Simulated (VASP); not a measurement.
# ScSi2 (P6/mmm) in VASP: a series of runs

The runs below take ScSi2 through single point, relaxation of cell and atoms, with RPBE, PBEsol.

Everything below comes from runs of VASP 6.6.1. Logs are shortened: lines on timing, memory, paths and dates and some standing lists are left out, and cuts for length are marked.

## (1) The cell of the first run

It takes space group P6/mmm (No. 191, hexagonal). Conventional cell: a = 4.065 Å, b = 4.065 Å, c = 3.655 Å, α = 90.00°, β = 90.00°, γ = 120.00°. Sc (site symmetry 6/mmm) has 12 Si at 2.97 Å and 2 Sc at 3.65 Å within 3.9 Å. Si (site symmetry -6m2) has 3 Si at 2.35 Å and 6 Sc at 2.97 Å within 3.1 Å.

## (2) Single point, RPBE

INCAR

```
  PREC = Accurate
  ENCUT = 500
  EDIFF = 1E-6
  ISMEAR = 1
  SIGMA = 0.15
  LREAL = False
  LASPH = True
  NELM = 120
  ALGO = Normal
  ISIF = 2
  LWAVE = False
  LCHARG = True
  GGA = RP
  LELF = True
  LVHAR = True
  NBANDS = 16
  GGA_COMPAT = False
```

KPOINTS

```
regular mesh
0
Gamma
  9 9 7
```

POSCAR

```
ScSi2
1.0
    4.0652864578      0.0000000000      0.0000000000
   -2.0326432289      3.5206413461      0.0000000000
    0.0000000000      0.0000000000      3.6545666511
Sc Si
1 2
Direct
    0.0000000000      0.0000000000      0.0000000000
    0.3333333333      0.6666666667      0.5000000000
    0.6666666667      0.3333333333      0.5000000000
```

Potentials or basis: VASP PAW PBE potentials, release 64 (Sc_sv, Si).

Command:

```bash
cat potpaw_PBE.64/Sc_sv/POTCAR potpaw_PBE.64/Si/POTCAR > POTCAR
mpirun -np 1 vasp_std > vasp.out
```

OUTCAR:

```text
PREC = Accurate
   ENCUT = 500
   EDIFF = 1E-6
   ISMEAR = 1
   LREAL = False
   LASPH = True
   NELM = 120
   ISIF = 2
   GGA = RP

 ion  position               nearest neighbor table
   1  0.000  0.000  0.000-   2 2.97   3 2.97   2 2.97   3 2.97   2 2.97   2 2.97   3 2.97   3 2.97
                             3 2.97   3 2.97   2 2.97   2 2.97
   2  0.333  0.667  0.500-   3 2.35   3 2.35   3 2.35   1 2.97   1 2.97   1 2.97   1 2.97   1 2.97
                             1 2.97
   3  0.667  0.333  0.500-   2 2.35   2 2.35   2 2.35   1 2.97   1 2.97   1 2.97   1 2.97   1 2.97
                             1 2.97

  LATTYP: Found a hexagonal cell.
 ALAT       =     4.0652864578
 C/A-ratio  =     0.8989690368

  Lattice vectors:

 A1 = (   4.0652864578,   0.0000000000,   0.0000000000)
 A2 = (  -2.0326432289,   3.5206413461,   0.0000000000)
 A3 = (   0.0000000000,   0.0000000000,   3.6545666511)

Analysis of symmetry for initial positions (statically):
=====================================================================
 Subroutine PRICEL returns:
 Original cell was already a primitive cell.

 Routine SETGRP: Setting up the symmetry group for a
 hexagonal supercell.

 Subroutine GETGRP returns: Found 24 space group operations
 (whereof 24 operations were pure point group operations)
 out of a pool of 24 trial point group operations.

The static configuration has the point symmetry D_6h.

Analysis of symmetry for dynamics (positions and initial velocities):
=====================================================================
 Subroutine PRICEL returns:
 Original cell was already a primitive cell.

 Routine SETGRP: Setting up the symmetry group for a
 hexagonal supercell.

 Subroutine GETGRP returns: Found 24 space group operations
 (whereof 24 operations were pure point group operations)
 out of a pool of 24 trial point group operations.

The dynamic configuration has the point symmetry D_6h.

 Subroutine INISYM returns: Found 24 space group operations
 (whereof 24 operations are pure point group operations),
 and found     1 'primitive' translations

----------------------------------------------------------------------------------------

                                     Primitive cell

  volume of cell :      52.3057

  direct lattice vectors                    reciprocal lattice vectors
     4.065286458  0.000000000  0.000000000     0.245985126  0.142019578  0.000000000
    -2.032643229  3.520641346  0.000000000     0.000000000  0.284039157  0.000000000
     0.000000000  0.000000000  3.654566651     0.000000000  0.000000000  0.273630254

  length of vectors
     4.065286458  4.065286458  3.654566651     0.284039157  0.284039157  0.273630254

  position of ions in fractional coordinates (direct lattice)
     0.000000000  0.000000000  0.000000000
     0.333333333  0.666666667  0.500000000
     0.666666667  0.333333333  0.500000000

  ion indices of the primitive-cell ions
   primitive index   ion index
                 1           1
                 2           2
                 3           3

----------------------------------------------------------------------------------------

 KPOINTS: regular mesh

Automatic generation of k-mesh.
 Grid dimensions read from file:
 generate k-points for:    9    9    7

 Generating k-lattice:

  Cartesian coordinates                     Fractional coordinates (reciprocal lattice)
     0.027331681  0.015779953  0.000000000     0.111111111  0.000000000  0.000000000
     0.000000000  0.031559906  0.000000000     0.000000000  0.111111111  0.000000000
     0.000000000  0.000000000  0.039090036     0.000000000  0.000000000  0.142857143

  Length of vectors
     0.031559906  0.031559906  0.039090036

  Shift w.r.t. Gamma in fractional coordinates (k-lattice)
     0.000000000  0.000000000  0.000000000

 Subroutine IBZKPT returns following result:
 ===========================================

 Found     48 irreducible k-points:

 Following reciprocal coordinates:
            Coordinates               Weight
  0.000000  0.000000  0.000000      1.000000
  0.111111  0.000000  0.000000      6.000000
  0.222222  0.000000  0.000000      6.000000
  0.333333 -0.000000  0.000000      6.000000
  0.444444  0.000000  0.000000      6.000000
  0.111111  0.111111  0.000000      6.000000
[... 16 lines left out ...]
  0.333333  0.222222  0.142857     24.000000
  0.333333  0.333333  0.142857      4.000000
 [... further k-points ...]
   k-points           NKPTS =     48   k-points in BZ     NKDIM =     48   number of bands    NBANDS=     16
   number of dos      NEDOS =    301   number of ions     NIONS =      3
   total plane-waves  NPLWV =  25200
   dimension x,y,z NGX =    30 NGY =   30 NGZ =   28
   dimension x,y,z NGXF=    60 NGYF=   60 NGZF=   56
   ions per type =               1   2
   NGX,Y,Z   is equivalent  to a cutoff of  12.27, 12.27, 12.74 a.u.
   NGXF,Y,Z  is equivalent  to a cutoff of  24.54, 24.54, 25.47 a.u.
 SYSTEM =  unknown system
   PREC   = accura    normal or accurate (medium, high low for compatibility)
   ISTART =      0    job   : 0-new  1-cont  2-samecut
   ICHARG =      2    charge: 1-file 2-atom 10-const
   ISPIN  =      1    spin polarized calculation?
   LNONCOLLINEAR =      F non collinear calculations
   LSORBIT =      F    spin-orbit coupling
   LASPH  =      T    aspherical Exc in radial PAW
   ENCUT  =  500.0 eV  36.75 Ry    6.06 a.u.   7.41  7.41  6.66*2*pi/ulx,y,z
   NELM   =    120;   NELMIN=  2; NELMDL= -5     # of ELM steps
   EDIFF  = 0.1E-05   stopping-criterion for ELM
   LREAL  =      F    real-space projection
   EDIFFG = 0.1E-04   stopping-criterion for IOM
   NSW    =      0    number of steps for IOM
   IBRION =     -1    ionic relax: 0-MD 1-quasi-New 2-CG
   NFREE  =      0    steps in history (QN), initial steepest desc. (CG)
   ISIF   =      2    stress and relaxation
   ISYM   =      2    0-nonsym 1-usesym 2-fastsym
   POTIM  = 0.5000    time-step for ionic-motion
   TEBEG  =    0.0;   TEEND  =   0.0 temperature during run
   PSTRESS=    0.0 pullay stress
   NELECT =      19.0000    total number of electrons
   NUPDOWN=      -1.0000    fix difference up-down
   EMIN   =  10.00;   EMAX   =-10.00  energy-range for DOS
   EFERMI =   0.00;   METHOD = LEGACY
   ISMEAR =     1;   SIGMA  =   0.15  broadening in eV -4-tet -1-fermi 0-gaus
   EFERMI_NEDOS =   21; number of points for ismear=-14 and -15
   IALGO  =     38    algorithm
   IMIX   =      4    mixing-type and parameters
     AMIX     =   0.40;   BMIX     =  1.00
     AMIX_MAG =   1.60;   BMIX_MAG =  1.00
  volume/ion in A,a.u.               =      17.44       117.66
  Fermi-wavevector in a.u.,A,eV,Ry     =   1.168090  2.207371 18.564265  1.364435
  Thomas-Fermi vector in A             =   2.304582
   LORBIT       =      0    0 simple, 1 ext, 2 COOP (PROOUT), +10 PAW based schemes
   GGA     = RP    functional components
   LHFCALC =     F    Hartree Fock is set to
   AEXX    =    0.0000 exact exchange contribution
   IVDW    =     0    specifies the selected vdW correction
   LEPSILON=     F    determine dielectric tensor
   LRPA    =     F    only Hartree local field effects (RPA)
 non-spin polarized calculation
 Methfessel and Paxton  Order N= 1 SIGMA  =   0.15
  energy-cutoff  :      500.00
  volume of cell :       52.31
 maximum number of plane-waves:      1344
 NGX is ok and might be reduce to    30

 number of electron      18.9999999 magnetization

 Free energy of the ion-electron system (eV)
  ---------------------------------------------------
  ext. energy  EPLUGINS =         0.00000000
  ---------------------------------------------------
  free energy    TOTEN  =       -17.27248292 eV

  energy without entropy =      -17.26910578  energy(sigma->0) =      -17.27135721

 E-fermi :   7.6357     XC(G=0): -10.5731

 val. band max:        7.5975011384   @ k =   0.4444   0.1111   0.4286
 cond. band min:       7.6469531520   @ k =   0.1111   0.1111   0.4286
 fundamental gap:      0.0494520136
 Fermi energy:         7.6357097154

 k-point     1 :       0.0000    0.0000    0.0000
  band No.  band energies     occupation
      1     -42.3518      2.00000
      2     -20.9377      2.00000
      3     -20.9377      2.00000
      4     -20.8597      2.00000
      5      -4.7200      2.00000
      6       4.1167      2.00000
[... 8 lines left out ...]
     15      10.5481     -0.00000
     16      10.5481     -0.00000

 k-point     2 :       0.1111    0.0000    0.0000
  band No.  band energies     occupation
      1     -42.3515      2.00000
      2     -20.9425      2.00000
      3     -20.9388      2.00000
      4     -20.8591      2.00000
      5      -4.5768      2.00000
      6       3.1528      2.00000
[... 8 lines left out ...]
     15      10.6427      0.00000
     16      10.8166      0.00000

 k-point     3 :       0.2222    0.0000    0.0000
  band No.  band energies     occupation
      1     -42.3508      2.00000
      2     -20.9549      2.00000
      3     -20.9417      2.00000
      4     -20.8576      2.00000
      5      -4.1553      2.00000
      6       1.6435      2.00000
[... 8 lines left out ...]
     15      10.6978      0.00000
     16      11.6209      0.00000

 k-point     4 :       0.3333   -0.0000    0.0000
  band No.  band energies     occupation
      1     -42.3500      2.00000
      2     -20.9688      2.00000
      3     -20.9449      2.00000
      4     -20.8558      2.00000
      5      -3.4847      2.00000
      6       0.1939      2.00000
[... 8 lines left out ...]
     15      11.8247      0.00000
     16      12.1222      0.00000
[... 324 lines left out ...]
 k-point    22 :       0.2222    0.2222    0.1429
  band No.  band energies     occupation
      1     -42.3488      2.00000
      2     -20.9672      2.00000
      3     -20.9499      2.00000
      4     -20.8702      2.00000
      5      -2.9774      2.00000
      6       0.0194      2.00000
[... 8 lines left out ...]
     15      11.6903      0.00000
     16      12.0109      0.00000

 k-point    23 :       0.3333    0.2222    0.1429
  band No.  band energies     occupation
      1     -42.3484      2.00000
      2     -20.9702      2.00000
      3     -20.9552      2.00000
      4     -20.8692      2.00000
      5      -2.2172      2.00000
      6      -0.9019      2.00000
[... 8 lines left out ...]
     15      12.0762      0.00000
     16      12.3521      0.00000

 k-point    24 :       0.3333    0.3333    0.1429
  band No.  band energies     occupation
      1     -42.3482      2.00000
      2     -20.9642      2.00000
      3     -20.9642      2.00000
      4     -20.8688      2.00000
      5      -1.5166      2.00000
      6      -1.5166      2.00000
[... 8 lines left out ...]
     15      11.4172      0.00000
     16      12.9319      0.00000

 [... further k-points ...]

------------------------ aborting loop because EDIFF is reached ----------------------------------------

  FORCE on cell =-STRESS in cart. coord.  units (eV):
  Direction    XX          YY          ZZ          XY          YZ          ZX
  --------------------------------------------------------------------------------------
  -------------------------------------------------------------------------------------
  Total       -0.0810637     -0.0810637      0.0108132      0.0000000     -0.0000000     -0.0000000
  in kB       -2.4830652     -2.4830652      0.3312208      0.0000000     -0.0000000     -0.0000000
  external PRESSURE =      -1.5449699 kB  Pullay stress =       0.0000000 kB

 VOLUME and BASIS-vectors are now :
 -----------------------------------------------------------------------------
  energy-cutoff  :      500.00
  volume of cell :       52.31
      direct lattice vectors                 reciprocal lattice vectors
     4.065286458  0.000000000  0.000000000     0.245985126  0.142019578  0.000000000
    -2.032643229  3.520641346  0.000000000     0.000000000  0.284039157  0.000000000
     0.000000000  0.000000000  3.654566651     0.000000000  0.000000000  0.273630254

 POSITION                                       TOTAL-FORCE (eV/Angst)
 -----------------------------------------------------------------------------------
      0.00000      0.00000      0.00000        -0.000000      0.000000      0.000000
     -0.00000      2.34709      1.82728        -0.000000     -0.000000      0.000000
      2.03264      1.17355      1.82728         0.000000      0.000000      0.000000
 -----------------------------------------------------------------------------------
    total drift:                                0.000000     -0.000000      0.000000

  FREE ENERGIE OF THE ION-ELECTRON SYSTEM (eV)
  ---------------------------------------------------
  free  energy   TOTEN  =       -17.2724829216 eV

  energy  without entropy=      -17.2691057830  energy(sigma->0) =      -17.27135721
```

Wall time 43 s (1 thread of Intel Xeon 8481C, shared host); peak memory 0.18 GiB.

What came out:

```
Free energy            : -17.2725 eV
Pressure               : -0.2 GPa
Band gap on the k mesh : zero (an odd number of electrons rules out a gap without spin polarisation)
```

Stress tensor (GPa, compression positive):
```
-0.25  0.00  0.00
 0.00 -0.25  0.00
 0.00  0.00  0.03
```

Caveat: the PAW data sets were made with another functional, which shifts forces and pressure a little; an odd number of electrons without spin polarisation forces a metal; a magnetic or distorted state may lie lower.

## (3) Relaxation of cell and atoms, PBEsol

This run uses another cell than the first one, of 14.97 Å³/atom.

INCAR

```
SYSTEM = ScSi2
PREC = Accurate
ENCUT = 500
EDIFF = 1E-7
ISMEAR = 1
SIGMA = 0.15
LREAL = .False.
LASPH = .True.
NELM = 120
ALGO = Normal
ISIF = 3
LWAVE = .False.
LCHARG = .False.
GGA = PS
IBRION = 2
NSW = 80
EDIFFG = -0.01
GGA_COMPAT = .False.
NELMIN = 4
```

KPOINTS

```
regular mesh
0
Gamma
  9 9 7
  0 0 0
```

POSCAR

```
ScSi2
1.0
    3.6600000000      0.0000000000      0.0000000000
   -1.8300000000      3.1696500000      0.0000000000
    0.0000000000      0.0000000000      3.8700000000
Sc Si
1 2
Direct
    0.0000000000      0.0000000000      0.0000000000
    0.3333333333      0.6666666667      0.5000000000
    0.6666666667      0.3333333333      0.5000000000
```

Potentials or basis: VASP PAW PBE potentials, release 64 (Sc_sv, Si).

Command:

```bash
cat potpaw_PBE.64/Sc_sv/POTCAR potpaw_PBE.64/Si/POTCAR > POTCAR
mpirun -np 1 vasp_std > vasp.out
```

It took 3.3 min on 1 thread of Intel Xeon (Emerald Rapids), shared host; peak memory 0.18 GiB.

Results (log left out):

* Free energy: -19.4490 eV
* Relaxed volume: 16.47 Å³/atom
* Relaxed cell: a = 4.005 Å, b = 4.005 Å, c = 3.557 Å, α = 90.00°, β = 90.00°, γ = 120.00°
* Space group after relaxing (to 0.1 Å): P6/mmm (No. 191)
* Energy gained by relaxing: 255.4 meV/atom
* Ionic steps: 9
* Pressure after relaxing: 0.0 GPa
* Band gap on the k mesh: zero (an odd number of electrons rules out a gap without spin polarisation)

Step by step:
```tsv
step	energy change (eV)	largest force (eV/Å)	pressure (GPa)	volume (Å³)
1	0.0000	0.0000	21.78	44.90
2	-0.3681	0.0000	-11.65	59.00
3	-0.6532	0.0000	-3.10	52.27
4	-0.6534	0.0000	-2.82	52.11
5	-0.7322	0.0000	-0.92	50.53
6	-0.7627	0.0000	1.55	48.66
7	-0.7641	0.0000	1.07	48.99
8	-0.7657	0.0000	-0.46	49.63
9	-0.7663	0.0000	0.04	49.41
```

Final structure:
```xyz
3
Lattice="4.0048 0.0000 0.0000 -2.0024 3.4683 0.0000 0.0000 0.0000 3.5569" Properties=species:S:1:pos:R:3 pbc="T T T"
Sc    0.0000    0.0000    0.0000
Si    0.0000    2.3122    1.7785
Si    2.0024    1.1561    1.7785
```

Levels at points of the mesh, in eV from the Fermi level:
```
           k point  band 6  band 7  band 8  band 9  band 10  band 11  band 12  band 13
(0.00, 0.00, 0.00)   -3.70   -3.70   -1.43   -1.19    -1.15     0.66     0.66     1.81
```

Caveat: the PAW data sets were made with another functional, which shifts forces and pressure a little; an odd number of electrons without spin polarisation forces a metal; a magnetic or distorted state may lie lower. Zero-point motion and thermal expansion aren't in these numbers.

The gap in the log of VASP goes by the Fermi energy; the results here count the filled bands.